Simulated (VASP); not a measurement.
# Si (Immm) in VASP: notebook, part 2 of 2

VASP 6.6.1.

## 4. Single point, PBE

This run uses another cell than the first one, of 23.70 Å³/atom.

The input, INCAR:

```
ALGO = Normal ; EDIFF = 1E-6
ENCUT = 520 ; GGA = PE
ISIF = 2 ; ISMEAR = 0
LASPH = T ; LCHARG = F
LREAL = F ; LWAVE = F
NBANDS = 8 ; NELM = 80
PREC = Accurate ; SIGMA = 0.1
```

The input, KPOINTS:

```
k-points
0
Gamma
  8 8 8
```

The input, POSCAR:

```
Si
1.0
   -1.4397806500      1.7349789700      2.3714939100
    1.4397806500     -1.7349789700      2.3714939100
    1.4397806500      1.7349789700     -2.3714939100
Si
1
Direct
    0.0000000000      0.0000000000      0.0000000000
```

Potentials or basis: VASP PAW PBE potentials, release 64 (Si).

The run is started by

```
> cat potpaw_PBE.64/Si/POTCAR > POTCAR
> mpirun -np 1 vasp_std > vasp.out
```

OUTCAR:

```text
EDIFF = 1E-6
   ENCUT = 520
   GGA = PE
   ISIF = 2
   ISMEAR = 0
   LASPH = T
   LREAL = F
   NELM = 80
   PREC = Accurate

 ion  position               nearest neighbor table
   1  0.000  0.000  0.000-

  LATTYP: Found a body centered orthorhombic cell.
 ALAT       =     2.8795613000
 B/A-ratio  =     1.2050300648
 C/A-ratio  =     1.6471216709

  Lattice vectors:

 A1 = (  -1.4397806500,   1.7349789700,   2.3714939100)
 A2 = (   1.4397806500,  -1.7349789700,   2.3714939100)
 A3 = (   1.4397806500,   1.7349789700,  -2.3714939100)

Analysis of symmetry for initial positions (statically):
=====================================================================
 Subroutine PRICEL returns:
 Original cell was already a primitive cell.

 Routine SETGRP: Setting up the symmetry group for a
 body centered orthorhombic supercell.

 Subroutine GETGRP returns: Found  8 space group operations
 (whereof  8 operations were pure point group operations)
 out of a pool of  8 trial point group operations.

The static configuration has the point symmetry D_2h.

Analysis of symmetry for dynamics (positions and initial velocities):
=====================================================================
 Subroutine PRICEL returns:
 Original cell was already a primitive cell.

 Routine SETGRP: Setting up the symmetry group for a
 body centered orthorhombic supercell.

 Subroutine GETGRP returns: Found  8 space group operations
 (whereof  8 operations were pure point group operations)
 out of a pool of  8 trial point group operations.

The dynamic configuration has the point symmetry D_2h.

 Subroutine INISYM returns: Found  8 space group operations
 (whereof  8 operations are pure point group operations),
 and found     1 'primitive' translations

[... 112 lines left out ...]
     AMIX_MAG =   1.60;   BMIX_MAG =  1.00
  volume/ion in A,a.u.               =      23.70       159.91
  Fermi-wavevector in a.u.,A,eV,Ry     =   0.904768  1.709764 11.137803  0.818605
  Thomas-Fermi vector in A             =   2.028255
   LORBIT       =      0    0 simple, 1 ext, 2 COOP (PROOUT), +10 PAW based schemes
   GGA     = PE    functional components
   LHFCALC =     F    Hartree Fock is set to
   AEXX    =    0.0000 exact exchange contribution
   IVDW    =     0    specifies the selected vdW correction
   LEPSILON=     F    determine dielectric tensor
   LRPA    =     F    only Hartree local field effects (RPA)
 non-spin polarized calculation
 Gauss-broadening in eV      SIGMA  =   0.10
  energy-cutoff  :      520.00
  volume of cell :       23.70
 maximum number of plane-waves:       656
   NGX = 13   NGY = 13   NGZ = 13

 number of electron       4.0000000 magnetization

 Free energy of the ion-electron system (eV)
  ---------------------------------------------------
  ext. energy  EPLUGINS =         0.00000000
  ---------------------------------------------------
  free energy    TOTEN  =        -4.25498191 eV

  energy without entropy =       -4.25135920  energy(sigma->0) =       -4.25317056

 E-fermi :   4.7826     XC(G=0):  -9.2633

 val. band max:        4.7780947042   @ k =   0.5000  -0.3750   0.1250
 cond. band min:       4.8185861928   @ k =  -0.2500   0.5000   0.2500
 fundamental gap:      0.0404914887
 Fermi energy:         4.7825535726

 k-point     1 :       0.0000    0.0000    0.0000
  band No.  band energies     occupation
      1      -5.9308      2.00000
      2       9.5019      0.00000
      3      10.3886      0.00000
      4      13.0645      0.00000
      5      13.2207      0.00000
      6      13.6739      0.00000
      7      17.6874      0.00000
      8      18.7290      0.00000
[... 243 lines left out ...]
 k-point    24 :       0.2500    0.3750    0.0000
  band No.  band energies     occupation
      1      -0.8069      2.00000
      2       2.4645      2.00000
      3       4.3461      2.00000
      4       8.1168      0.00000
      5      11.5610      0.00000
      6      16.2512      0.00000
      7      17.1026      0.00000
      8      19.0310      0.00000

 [... further k-points ...]

------------------------ aborting loop because EDIFF is reached ----------------------------------------

  FORCE on cell =-STRESS in cart. coord.  units (eV):
  Direction    XX          YY          ZZ          XY          YZ          ZX
  --------------------------------------------------------------------------------------
  -------------------------------------------------------------------------------------
  Total       -1.7396634     -2.0306608     -2.4082761      0.0000000      0.0000000      0.0000000
  in kB     -117.6259791   -137.3015417   -162.8337064      0.0000000      0.0000000      0.0000000
  external PRESSURE =    -139.2537424 kB  Pullay stress =       0.0000000 kB

 VOLUME and BASIS-vectors are now :
 -----------------------------------------------------------------------------
  energy-cutoff  :      520.00
  volume of cell :       23.70
      direct lattice vectors                 reciprocal lattice vectors
    -1.439780650  1.734978970  2.371493910     0.000000000  0.288187931  0.210837564
     1.439780650 -1.734978970  2.371493910     0.347275121  0.000000000  0.210837564
     1.439780650  1.734978970 -2.371493910     0.347275121  0.288187931  0.000000000

 POSITION                                       TOTAL-FORCE (eV/Angst)
 -----------------------------------------------------------------------------------
      0.00000      0.00000      0.00000         0.000000      0.000000     -0.000000
 -----------------------------------------------------------------------------------
    total drift:                                0.000000      0.000000      0.000000

  FREE ENERGIE OF THE ION-ELECTRON SYSTEM (eV)
  ---------------------------------------------------
  free  energy   TOTEN  =        -4.2549819104 eV

  energy  without entropy=       -4.2513592033  energy(sigma->0) =       -4.25317056
```

OSZICAR:

```text
N       E                     dE             d eps       ncg     rms          rms(c)
DAV:   1    -0.150988397359E+01   -0.15099E+01   -0.15496E+03  1528   0.363E+02
DAV:   2    -0.424241097421E+01   -0.27325E+01   -0.25939E+01  2200   0.283E+01
DAV:   3    -0.426906130847E+01   -0.26650E-01   -0.26631E-01  1768   0.287E+00
DAV:   4    -0.426911737539E+01   -0.56067E-04   -0.56067E-04  2608   0.146E-01
DAV:   5    -0.426911740172E+01   -0.26322E-07   -0.26485E-07  1816   0.183E-03    0.117E+00
DAV:   6    -0.425954338877E+01    0.95740E-02   -0.53655E-03  1888   0.307E-01    0.632E-01
DAV:   7    -0.425494684239E+01    0.45965E-02   -0.10131E-02  1744   0.424E-01    0.103E-01
DAV:   8    -0.425498088872E+01   -0.34046E-04   -0.12240E-04  2416   0.753E-02    0.129E-02
DAV:   9    -0.425498250688E+01   -0.16182E-05   -0.18503E-06  1928   0.917E-03    0.328E-03
DAV:  10    -0.425498191039E+01    0.59649E-06   -0.89957E-08  1288   0.145E-03
   1 F= -.42549819E+01 E0= -.42531706E+01  d E =-.362271E-02
```

Run time: 5.1 s. Hardware: 1 thread of Intel Xeon Platinum 8559C (Emerald Rapids), shared host; peak memory 0.13 GiB.

Results:

* Free energy: -4.2550 eV
* Pressure: -13.9 GPa
* Band gap on the k mesh: zero (bands 2 and 3 overlap by 6.67 eV)

Stress tensor (GPa, compression positive):
```
-11.76   0.00   0.00
  0.00 -13.73   0.00
  0.00   0.00 -16.28
```

Caveat: the cell stands under tension.

## 5. Relaxation of cell and atoms, PBE

This run uses another cell than the first one, of 23.70 Å³/atom.

The input, INCAR:

```
SYSTEM = Si
PREC = Accurate
ENCUT = 600
EDIFF = 1E-7
ISMEAR = 0
SIGMA = 0.1
LREAL = .False.
LASPH = .True.
NELM = 100
ALGO = Normal
ISIF = 3
LWAVE = .False.
LCHARG = .False.
GGA = PE
IBRION = 2
NSW = 90
EDIFFG = -0.04
```

The input, KPOINTS:

```
Automatic mesh
0
Gamma
  8 8 8
  0 0 0
```

POSCAR is that of step 4.

The run is started by

```
> cat potpaw_PBE.64/Si/POTCAR > POTCAR
> mpirun -np 1 vasp_std > vasp.out
```

Wall time 47 s (1 thread of Intel Xeon Platinum 8559C (Emerald Rapids), shared host); peak memory 0.15 GiB.

The run converged. Its results:

| Quantity | Value |
| --- | --- |
| Free energy | -4.9036 eV |
| Relaxed volume | 14.54 Å³/atom |
| Relaxed cell | a = 2.725 Å, b = 2.725 Å, c = 2.725 Å, α = 122.19°, β = 114.94°, γ = 92.62° |
| Space group after relaxing (to 0.1 Å) | Immm (No. 71) |
| Energy gained by relaxing | 648.7 meV/atom |
| Ionic steps | 10 |
| Pressure after relaxing | -0.2 GPa |
| Band gap on the k mesh | zero (bands 2 and 3 overlap by 12.79 eV) |

Stress tensor (GPa, compression positive):
```
-0.04  0.00  0.00
 0.00 -0.18  0.00
 0.00  0.00 -0.27
```

The path:
```csv
step,energy change (eV),largest force (eV/Å),pressure (GPa),volume (Å³)
1,0.0000,0.0000,-13.92,23.70
2,-0.5116,0.0000,-9.56,17.31
3,-0.6135,0.0000,0.83,14.55
4,-0.6451,0.0000,1.60,14.24
5,-0.6454,0.0000,1.54,14.28
6,-0.6455,0.0000,1.56,14.27
7,-0.6485,0.0000,-0.33,14.57
8,-0.6485,0.0000,-0.30,14.56
9,-0.6485,0.0000,-0.05,14.52
10,-0.6487,0.0000,-0.16,14.54
```

Final structure:
```yaml
crystal:
  lattice:
    - [-1.31732, 1.46562, 1.88259]
    - [1.31732, -1.46562, 1.88259]
    - [1.31732, 1.46562, -1.88259]
  atoms:
    - { symbol: Si, position: [0.00000, 0.00000, 0.00000] }
```

Levels at points of the mesh, in eV from the Fermi level:
```tsv
k point	band 1	band 2	band 3	band 4	band 5	band 6
(0.00, 0.00, 0.00)	-14.62	9.43	9.98	10.26	11.74	12.53
(0.50, 0.00, 0.00)	-8.49	-7.34	9.21	9.32	10.79	11.79
(0.00, 0.50, 0.00)	-7.04	-6.87	6.74	7.92	8.74	10.84
(0.50, 0.50, 0.00)	-5.73	-4.98	3.14	3.52	4.43	6.96
(0.50, 0.50, 0.50)	-5.11	-4.13	0.67	3.07	4.46	6.98
```

Caveat: the volume moved by over 15 % at a fixed basis, so the end points are rough.

## 6. Relaxation of cell and atoms, PBE

Edit INCAR of step 5 so:

```diff
@@ -15,3 +15,3 @@
 IBRION = 2
-NSW = 90
-EDIFFG = -0.04
+NSW = 100
+EDIFFG = -0.01
```

The input, KPOINTS:

```
Automatic mesh
0
Gamma
  28 28 28
  0 0 0
```

The input, POSCAR:

```
Si
1.0
   -1.3170384377      1.4646614141      1.8819035333
    1.3170384377     -1.4646614141      1.8819035333
    1.3170384377      1.4646614141     -1.8819035333
Si
1
Direct
    0.0000000000      0.0000000000      0.0000000000
```

Potentials or basis: VASP PAW PBE potentials, release 64 (Si).

The run is started by

```
> cat potpaw_PBE.64/Si/POTCAR > POTCAR
> mpirun -np 1 vasp_std > vasp.out
```

Run time: 35 min. Hardware: 1 thread of Intel Xeon Platinum 8559C (Emerald Rapids), shared host; peak memory 0.41 GiB.

The run converged. Its results:

* Free energy: -4.9407 eV
* Relaxed volume: 14.51 Å³/atom
* Relaxed cell: a = 2.688 Å, b = 2.688 Å, c = 2.688 Å, α = 120.84°, β = 104.12°, γ = 104.09°
* Space group after relaxing (to 0.1 Å): I4/mmm (No. 139)
* Energy gained by relaxing: 53.2 meV/atom
* Ionic steps: 47
* Pressure after relaxing: 0.0 GPa
* Band gap on the k mesh: zero (bands 2 and 3 overlap by 13.01 eV)

The path:
```tsv
step	energy change (eV)	largest force (eV/Å)	pressure (GPa)	volume (Å³)
1	0.0000	0.0000	0.04	14.52
3	-0.0058	0.0000	-0.18	14.54
5	-0.0179	0.0000	1.73	14.35
7	-0.0227	0.0000	0.89	14.43
9	-0.0231	0.0000	0.08	14.56
11	-0.0233	0.0000	-0.15	14.59
13	-0.0240	0.0000	-0.84	14.70
15	-0.0247	0.0000	-2.83	15.04
17	-0.0252	0.0000	-2.02	14.88
19	-0.0253	0.0000	-2.05	14.88
21	-0.0253	0.0000	-2.15	14.90
23	-0.0254	0.0000	-2.12	14.90
25	-0.0258	0.0000	-2.04	14.88
27	-0.0277	0.0000	-1.71	14.82
29	-0.0343	0.0000	-0.35	14.57
31	-0.0333	0.0000	6.83	13.56
33	-0.0431	0.0000	2.76	14.07
35	-0.0485	0.0000	2.92	14.06
37	-0.0518	0.0000	1.63	14.23
39	-0.0530	0.0000	-0.02	14.49
41	-0.0531	0.0000	0.04	14.48
43	-0.0532	0.0000	0.05	14.49
45	-0.0532	0.0000	0.00	14.50
47	-0.0532	0.0000	-0.04	14.51
```

Final structure:
```
CELL_PARAMETERS angstrom
-1.32699 1.65288 1.65350
1.32699 -1.65288 1.65350
1.32699 1.65288 -1.65350
ATOMIC_POSITIONS crystal
Si 0.00000 0.00000 0.00000
```

Levels at points of the mesh, in eV from the Fermi level:
```tsv
k point	band 1	band 2	band 3	band 4	band 5
(0.00, 0.00, 0.00)	-14.39	9.37	9.66	9.67	12.67
(0.50, 0.00, 0.00)	-8.49	-7.17	8.96	11.45	11.62
(0.00, 0.50, 0.00)	-6.22	-5.94	4.63	6.28	6.34
(0.50, 0.50, 0.00)	-6.22	-5.94	4.63	6.28	6.33
(0.50, 0.50, 0.50)	-2.41	-2.40	-1.76	1.29	4.35
```

## 7. Summary

| task | cell | k mesh | cutoff (eV) | gap on the mesh (eV) | pressure (GPa) | relaxed volume (Å³/atom) |
| --- | --- | --- | --- | --- | --- | --- |
| relaxation of cell and atoms | relaxed from a = 2.724 Å, angles 122.2, 115.0, 92.6°, 1 atom | 28 × 28 × 28 | 600 | none | 0.0 | 14.51 |
| single point | a = 2.724 Å, angles 122.2, 115.0, 92.6°, 1 atom | 8 × 8 × 8 | 520 | none | -0.1 | - |
| single point | a = 3.272 Å, angles 127.8, 116.0, 87.1°, 1 atom | 8 × 8 × 8 | 520 | none | -13.9 | - |
| relaxation of cell and atoms | relaxed from a = 3.272 Å, angles 127.8, 116.0, 87.1°, 1 atom | 8 × 8 × 8 | 600 | none | -0.2 | 14.54 |

Alike in all rows: level PBE; potentials or basis VASP PAW PBE potentials, release 64 (Si); no spin polarisation; smearing gaussian 0.1 eV.

Caveats: some runs use coarse meshes; the cell stands under tension (at least some runs); the volume moved by over 15 % at a fixed basis, so the end points are rough (at least some runs).

Total energies depend on the potentials used, so only differences within one code and one set of settings carry meaning.

The gap in the log of VASP goes by the Fermi energy; the results here count the filled bands.